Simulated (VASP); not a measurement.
# PO3 (ReO3 type) (Pm-3m) in VASP: a series of runs

Runs on PO3 (ReO3 type). Level: PBE. Tasks: single point.

Program: VASP 6.6.1. These are calculated values, not measurements. Logs are shortened: lines on timing, memory, paths and dates and some standing lists are left out, and cuts for length are marked.

### Step 1. The cell of the first run

Symmetry: Pm-3m, No. 221, cubic system. The conventional cell has a = 3.310 Å, b = 3.310 Å, c = 3.310 Å, α = 90.00°, β = 90.00°, γ = 90.00°. Within 2.2 Å of P (site symmetry m-3m) lie 6 O at 1.65 Å. Within 2.2 Å of O (site symmetry 4/mmm) lie 2 P at 1.65 Å.

### Step 2. Single point, PBE

INCAR reads:

```
PREC = Accurate
ENCUT = 520
EDIFF = 1E-6
ISMEAR = -1
SIGMA = 0.06122561905347299
LREAL = F
LASPH = T
NELM = 80
ALGO = Normal
ISIF = 2
LWAVE = F
LCHARG = F
GGA = PE
NBANDS = 20
```

KPOINTS reads:

```
regular mesh
0
Gamma
  33 33 33
```

POSCAR reads:

```
PO3
1.0
    3.3098770475      0.0000000000      0.0000000000
    0.0000000000      3.3098770475      0.0000000000
    0.0000000000      0.0000000000      3.3098770475
P O
1 3
Direct
    0.0000000000      0.0000000000      0.0000000000
    0.5000000000      0.0000000000      0.0000000000
    0.0000000000      0.5000000000      0.0000000000
    0.0000000000      0.0000000000      0.5000000000
```

Potentials or basis: VASP PAW PBE potentials, release 64 (P, O).

Run with:

```
cat potpaw_PBE.64/P/POTCAR potpaw_PBE.64/O/POTCAR > POTCAR
mpirun -np 1 vasp_std > vasp.out
```

OUTCAR:

```text
PREC = Accurate
   ENCUT = 520
   EDIFF = 1E-6
   ISMEAR = -1
   LREAL = F
   LASPH = T
   NELM = 80
   ISIF = 2
   GGA = PE

 ion  position               nearest neighbor table
   1  0.000  0.000  0.000-   2 1.65   3 1.65   4 1.65   4 1.65   3 1.65   2 1.65
   2  0.500  0.000  0.000-   1 1.65   1 1.65
   3  0.000  0.500  0.000-   1 1.65   1 1.65
   4  0.000  0.000  0.500-   1 1.65   1 1.65

  LATTYP: Found a simple cubic cell.
 ALAT       =     3.3098770475

  Lattice vectors:

 A1 = (   3.3098770475,   0.0000000000,   0.0000000000)
 A2 = (   0.0000000000,   3.3098770475,   0.0000000000)
 A3 = (   0.0000000000,   0.0000000000,   3.3098770475)

Analysis of symmetry for initial positions (statically):
=====================================================================
 Subroutine PRICEL returns:
 Original cell was already a primitive cell.

 Routine SETGRP: Setting up the symmetry group for a
 simple cubic supercell.

 Subroutine GETGRP returns: Found 48 space group operations
 (whereof 48 operations were pure point group operations)
 out of a pool of 48 trial point group operations.

The static configuration has the point symmetry O_h .

Analysis of symmetry for dynamics (positions and initial velocities):
=====================================================================
 Subroutine PRICEL returns:
 Original cell was already a primitive cell.

 Routine SETGRP: Setting up the symmetry group for a
 simple cubic supercell.

 Subroutine GETGRP returns: Found 48 space group operations
 (whereof 48 operations were pure point group operations)
 out of a pool of 48 trial point group operations.

The dynamic configuration has the point symmetry O_h .

 Subroutine INISYM returns: Found 48 space group operations
 (whereof 48 operations are pure point group operations),
 and found     1 'primitive' translations

----------------------------------------------------------------------------------------

                                     Primitive cell

  volume of cell :      36.2606

  direct lattice vectors                    reciprocal lattice vectors
     3.309877048  0.000000000  0.000000000     0.302126026  0.000000000  0.000000000
[... 84 lines left out ...]
   ISPIN  =      1    spin polarized calculation?
   LNONCOLLINEAR =      F non collinear calculations
   LSORBIT =      F    spin-orbit coupling
   LASPH  =      T    aspherical Exc in radial PAW
   ENCUT  =  520.0 eV  38.22 Ry    6.18 a.u.   6.15  6.15  6.15*2*pi/ulx,y,z
   NELM   =     80;   NELMIN=  2; NELMDL= -5     # of ELM steps
   EDIFF  = 0.1E-05   stopping-criterion for ELM
   LREAL  =      F    real-space projection
   EDIFFG = 0.1E-04   stopping-criterion for IOM
   NSW    =      0    number of steps for IOM
   IBRION =     -1    ionic relax: 0-MD 1-quasi-New 2-CG
   NFREE  =      0    steps in history (QN), initial steepest desc. (CG)
   ISIF   =      2    stress and relaxation
   ISYM   =      2    0-nonsym 1-usesym 2-fastsym
   POTIM  = 0.5000    time-step for ionic-motion
   TEBEG  =    0.0;   TEEND  =   0.0 temperature during run
   PSTRESS=    0.0 pullay stress
   NELECT =      23.0000    total number of electrons
   NUPDOWN=      -1.0000    fix difference up-down
   EMIN   =  10.00;   EMAX   =-10.00  energy-range for DOS
   EFERMI =   0.00;   METHOD = LEGACY
   ISMEAR =    -1;   SIGMA  =   0.06  broadening in eV -4-tet -1-fermi 0-gaus
   EFERMI_NEDOS =   21; number of points for ismear=-14 and -15
   IALGO  =     38    algorithm
   IMIX   =      4    mixing-type and parameters
     AMIX     =   0.40;   BMIX     =  1.00
     AMIX_MAG =   1.60;   BMIX_MAG =  1.00
  volume/ion in A,a.u.               =       9.07        61.17
  Fermi-wavevector in a.u.,A,eV,Ry     =   1.406605  2.658099 26.919650  1.978538
  Thomas-Fermi vector in A             =   2.528949
   LORBIT       =      0    0 simple, 1 ext, 2 COOP (PROOUT), +10 PAW based schemes
   GGA     = PE    functional components
   LHFCALC =     F    Hartree Fock is set to
   AEXX    =    0.0000 exact exchange contribution
   IVDW    =     0    specifies the selected vdW correction
   LEPSILON=     F    determine dielectric tensor
   LRPA    =     F    only Hartree local field effects (RPA)
 non-spin polarized calculation
  energy-cutoff  :      520.00
  volume of cell :       36.26
 maximum number of plane-waves:       992
 NGX is ok and might be reduce to    28

 number of electron      23.0000025 magnetization

 Free energy of the ion-electron system (eV)
  ---------------------------------------------------
  ext. energy  EPLUGINS =         0.00000000
  ---------------------------------------------------
  free energy    TOTEN  =       -24.77040153 eV

  energy without entropy =      -24.75047947  energy(sigma->0) =      -24.76044050

 E-fermi :   4.4421     XC(G=0): -10.9409

 val. band max:        4.4418298404   @ k =   0.4242   0.2727   0.2121
 cond. band min:       4.4450940292   @ k =   0.4242   0.3939   0.3030
 fundamental gap:      0.0032641888
 Fermi energy:         4.4420734933

 k-point     1 :       0.0000    0.0000    0.0000
  band No.  band energies     occupation
      1     -18.8605      2.00000
      2     -13.0069      2.00000
      3     -13.0069      2.00000
      4      -5.5704      2.00000
      5      -5.5704      2.00000
      6      -5.5704      2.00000
[... 541 lines left out ...]
     19      20.9004      0.00000
     20      22.4363      0.00000

 [... further k-points ...]

------------------------ aborting loop because EDIFF is reached ----------------------------------------

  FORCE on cell =-STRESS in cart. coord.  units (eV):
  Direction    XX          YY          ZZ          XY          YZ          ZX
  --------------------------------------------------------------------------------------
  -------------------------------------------------------------------------------------
  Total        0.8862763      0.8862763      0.8862763      0.0000000      0.0000000     -0.0000000
  in kB       39.1601294     39.1601294     39.1601294      0.0000000      0.0000000     -0.0000000
  external PRESSURE =      39.1601294 kB  Pullay stress =       0.0000000 kB

 VOLUME and BASIS-vectors are now :
 -----------------------------------------------------------------------------
  energy-cutoff  :      520.00
  volume of cell :       36.26
      direct lattice vectors                 reciprocal lattice vectors
     3.309877048  0.000000000  0.000000000     0.302126026  0.000000000  0.000000000
     0.000000000  3.309877048  0.000000000     0.000000000  0.302126026  0.000000000
     0.000000000  0.000000000  3.309877048     0.000000000  0.000000000  0.302126026

 POSITION                                       TOTAL-FORCE (eV/Angst)
 -----------------------------------------------------------------------------------
      0.00000      0.00000      0.00000         0.000000      0.000000      0.000000
      1.65494      0.00000      0.00000         0.000000      0.000000      0.000000
      0.00000      1.65494      0.00000         0.000000      0.000000      0.000000
      0.00000      0.00000      1.65494         0.000000      0.000000      0.000000
 -----------------------------------------------------------------------------------
    total drift:                               -0.000000      0.000000     -0.000000

  FREE ENERGIE OF THE ION-ELECTRON SYSTEM (eV)
  ---------------------------------------------------
  free  energy   TOTEN  =       -24.7704015255 eV

  energy  without entropy=      -24.7504794676  energy(sigma->0) =      -24.76044050
```

OSZICAR:

```text
N       E                     dE             d eps       ncg     rms          rms(c)
DAV:   1     0.102373657462E+03    0.10237E+03   -0.12958E+04 39048   0.107E+03
DAV:   2    -0.227733983501E+02   -0.12515E+03   -0.12210E+03 46588   0.263E+02
DAV:   3    -0.274526088272E+02   -0.46792E+01   -0.46356E+01 53276   0.474E+01
DAV:   4    -0.274795435567E+02   -0.26935E-01   -0.26928E-01 49004   0.392E+00
DAV:   5    -0.274797432144E+02   -0.19966E-03   -0.19965E-03 50132   0.313E-01    0.197E+01
DAV:   6    -0.247977726497E+02    0.26820E+01   -0.56797E+00 43468   0.181E+01    0.862E+00
DAV:   7    -0.247655736285E+02    0.32199E-01   -0.57662E-01 50940   0.518E+00    0.247E+00
DAV:   8    -0.247686570866E+02   -0.30835E-02   -0.25549E-02 44808   0.132E+00    0.595E-01
DAV:   9    -0.247698870375E+02   -0.12300E-02   -0.19387E-03 45976   0.359E-01    0.321E-01
DAV:  10    -0.247703714954E+02   -0.48446E-03   -0.48224E-04 43964   0.182E-01    0.115E-01
DAV:  11    -0.247703960536E+02   -0.24558E-04   -0.25698E-05 45932   0.397E-02    0.746E-03
DAV:  12    -0.247704014507E+02   -0.53971E-05   -0.42590E-06 44856   0.155E-02    0.109E-02
DAV:  13    -0.247704015255E+02   -0.74866E-07   -0.59676E-08 46900   0.192E-03
   1 F= -.24770402E+02 E0= -.24760440E+02  d E =-.199221E-01
```

stdout:

```text
POSCAR found type information on POSCAR P O
 POSCAR found :  2 types and       4 ions
 scaLAPACK will be used
 LDA part: xc-table for (Slater+PW92), standard interpolation
 POSCAR, INCAR and KPOINTS ok, starting setup
 FFT: planning ... GRIDC
 FFT: planning ... GRID_SOFT
 FFT: planning ... GRID
 WAVECAR not read
 entering main loop
```

It took 8.3 min on 1 thread of Intel Xeon 8259CL, shared host; peak memory 0.59 GiB.

What came out:

| Item | Value |
| --- | --- |
| Free energy | -24.7704 eV |
| Pressure | 3.9 GPa |
| Band gap on the k mesh | zero (an odd number of electrons rules out a gap without spin polarisation) |

Levels at points of the mesh, in eV from the Fermi level:
| k point | band 10 | band 11 | band 12 | band 13 | band 14 | band 15 |
| --- | --- | --- | --- | --- | --- | --- |
| (0.00, 0.00, 0.00) | -1.09 | -1.09 | -1.09 | 1.86 | 9.01 | 12.38 |

Caveat: the cell stands under pressure; an odd number of electrons without spin polarisation forces a metal; a magnetic or distorted state may lie lower.

### Step 3. Single point, PBE

This run uses another cell than the first one, of 9.25 Å³/atom.

INCAR reads:

```
  PREC = Accurate
  ENCUT = 520
  EDIFF = 1E-7
  ISMEAR = -1
  SIGMA = 0.06122561905347299
  LREAL = False
  LASPH = True
  NELM = 80
  ALGO = Normal
  ISIF = 2
  LWAVE = False
  LCHARG = True
  GGA = PE
  LELF = True
  LVHAR = True
  NBANDS = 20
```

KPOINTS is that of step 2.

POSCAR reads:

```
PO3
1.0
    3.3322417600      0.0000000000      0.0000000000
    0.0000000000      3.3322417600      0.0000000000
    0.0000000000      0.0000000000      3.3322417600
P O
1 3
Direct
    0.0000000000      0.0000000000      0.0000000000
    0.5000000000      0.0000000000      0.0000000000
    0.0000000000      0.5000000000      0.0000000000
    0.0000000000      0.0000000000      0.5000000000
```

Potentials or basis: VASP PAW PBE potentials, release 64 (P, O).

Run with:

```
cat potpaw_PBE.64/P/POTCAR potpaw_PBE.64/O/POTCAR > POTCAR
mpirun -np 1 vasp_std > vasp.out
```

It took 16 min on 1 thread of AMD EPYC (Zen 3), shared host; peak memory 0.57 GiB.

It converged, with:

| Quantity | Value |
| --- | --- |
| Free energy | -24.7777 eV |
| Pressure | -1.4 GPa |
| Band gap on the k mesh | zero (an odd number of electrons rules out a gap without spin polarisation) |

Levels at points of the mesh, in eV from the Fermi level:
```
           k point  band 9  band 10  band 11  band 12  band 13  band 14  band 15  band 16
(0.00, 0.00, 0.00)   -1.12    -1.06    -1.06    -1.06     1.54     8.93    12.35    12.35
```

Caveat: an odd number of electrons without spin polarisation forces a metal; a magnetic or distorted state may lie lower.

[end of part 1 of 2]
